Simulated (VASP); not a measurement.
Crystal: TiTe.

```
CELL_PARAMETERS angstrom
3.63109 0.00000 0.00000
0.00000 3.63109 0.00000
0.00000 0.00000 3.63109
ATOMIC_POSITIONS crystal
Ti 0.00000 0.00000 0.00000
Te 0.50000 0.50000 0.50000
```

- Program: VASP 6.6.1
- Task: relaxation of cell and atoms
- Functional: PBEsol
- Potentials or basis: VASP PAW PBE potentials, release 64 (Ti_sv, Te)
- Cutoff: 500 eV
- k mesh: 7 × 7 × 7
- Occupations: fermi-dirac, width 0.05 eV
- Spin: no spin polarisation

At the start: pressure -14.2 GPa; volume 23.94 Å³/atom.

How do energy, volume and symmetry change on relaxing?

Over 6 steps the energy falls by 250.8 meV/atom and the volume is 19.30 Å³/atom (-19.4 %); space group Pm-3m (No. 221, to 0.1 Å) before and after.

Step by step:
| step | energy change (eV) | largest force (eV/Å) | pressure (GPa) | volume (Å³) |
| --- | --- | --- | --- | --- |
| 1 | 0.0000 | 0.0000 | -14.20 | 47.88 |
| 2 | -0.3366 | 0.0000 | 14.72 | 34.63 |
| 3 | -0.5016 | 0.0000 | -0.18 | 38.66 |
| 4 | -0.5016 | 0.0000 | 0.29 | 38.49 |
| 5 | -0.5016 | 0.0000 | -0.20 | 38.67 |
| 6 | -0.5017 | 0.0000 | 0.00 | 38.59 |

Final structure:
```
Ti Te
1.0
     3.37938    0.00000    0.00000
     0.00000    3.37938    0.00000
     0.00000    0.00000    3.37938
Ti Te
1 1
Direct
  0.00000 0.00000 0.00000
  0.50000 0.50000 0.50000
```

Caveat: the volume moved by over 15 % at a fixed basis, so the end points are rough; the PAW data sets were made with another functional, which shifts forces and pressure a little.

Time and hardware: the PBEsol cell relaxation behind this (2 atoms in its input) took 78 s on one MPI rank of AMD EPYC (Zen 3). Command: `mpirun -np 1 vasp_std > vasp.out`. The host was shared, so the time is rough.
